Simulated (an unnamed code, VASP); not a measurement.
# Ta5AlN6 in VASP and in the unnamed code

```
Ta Al N
1.0
     3.36127    0.00000    0.00000
     0.00000    4.75356    0.00000
     0.00000    0.00000   10.08382
Ta Al N
5 1 6
Direct
  0.00000 0.00000 0.00000
  0.00000 0.00000 0.33333
  0.00000 0.00000 0.66667
  0.50000 0.50000 0.83333
  0.50000 0.50000 0.16667
  0.50000 0.50000 0.50000
  0.00000 0.50000 0.33333
  0.00000 0.50000 0.66667
  0.50000 0.00000 0.83333
  0.00000 0.50000 0.00000
  0.50000 0.00000 0.16667
  0.50000 0.00000 0.50000
```

Alike in both runs: task single point; functional PBE; k mesh 6 × 4 × 2; occupations gaussian, width 0.1 eV; no spin polarisation.

|  | VASP | unnamed code |
| --- | --- | --- |
| version | VASP 6.6.1 | unnamed code |
| potentials or method | VASP PAW PBE potentials, release 64 (Ta_pv, Al, N) | scalar-relativistic, plane waves, PAW |
| plane-wave cutoff (eV) | 520 | 420 |
| valence electrons in the cell | 88 | 98 |

```csv
,VASP,unnamed code,unnamed code less VASP
gap on the k mesh at the Fermi level (eV),none,none,-
rms of the force components (eV/Å),0.291,0.290,-0.0010
```

Atom by atom the forces differ by 0.003 eV/Å (rms over components). A gap of «none» marks a metal or a gap that the smearing closes. The functional is the same, so the differences come from potentials, cutoffs and numerics. VASP's potentials hold 88 valence electrons a cell and the unnamed code's 98, so a difference there can come from the potentials and not from the codes.

Neither program's run includes spin-orbit coupling.

How long it took:

- unnamed code: 28 s of wall time on 1 thread of an Intel Xeon at 2.5 GHz (Skylake/Cascade Lake), started by `dft run input.yaml --threads 1 --pin off --max-ram 2560MiB --backend cpu --events-out ev --progress --plain --runs-dir out`.

Each time is that of a single run on a shared host, so it is rough. A run may also have computed things that aren't shown. The unnamed code was a development build. These times show the scale of the cost.
